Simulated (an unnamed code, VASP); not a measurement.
## TiCo in VASP and in the unnamed code

```xyz
2
Lattice="2.6526 0.0000 0.0000 -1.3263 2.2972 0.0000 0.0000 0.0000 4.5481" Properties=species:S:1:pos:R:3 pbc="T T T"
Ti    0.0000    0.0000    0.0000
Co    0.0000    0.0000    2.2741
```

Alike in both runs: functional PBE; k mesh 24 × 24 × 12; occupations gaussian, width 0.1 eV; collinear spin.

The unnamed code relaxed the structure, and its values are those at the end. VASP's run is a single point on that final structure, the one shown.

|  | VASP | unnamed code |
| --- | --- | --- |
| version | VASP 6.6.1 | unnamed code |
| potentials or method | VASP PAW PBE potentials, release 64 (Ti_sv, Co) | scalar-relativistic, plane waves, PAW |
| plane-wave cutoff (eV) | 520 | 420 |
| valence electrons in the cell | 21 | 29 |

|  | VASP | unnamed code | unnamed code less VASP |
| --- | --- | --- | --- |
| gap on the k mesh at the Fermi level (eV) | none | none | - |
| pressure (GPa) | -0.2 | 0.0 | +0.17 |
| net moment per atom (μB) | 0.32 | 0.33 | +0.004 |
| size of the moment on the site where the two differ most (μB) | 0.76 | 0.78 | +0.018 |

Site moments also hang on the region over which each program counts them. A gap of «none» marks a metal or a gap that the smearing closes. VASP's potentials hold 21 valence electrons a cell and the unnamed code's 29, so a difference there can come from the potentials and not from the codes.

Time and hardware:

|  | VASP | unnamed code |
| --- | --- | --- |
| wall time | not given | 152 s |
| run on | 1 core | 1 thread |
| processor | Intel Xeon 8259CL | Arm Neoverse V2 |
| launch command | `mpirun -np 1 vasp_std > vasp.out` | `dft run input.yaml --threads 1 --pin off --max-ram 2560MiB --backend cpu --events-out ev --progress --plain --runs-dir out` |

Each time is that of a single run on a shared host, so it is rough. The unnamed code's time covers its whole relaxation, of 4 steps. The unnamed code was a development build.
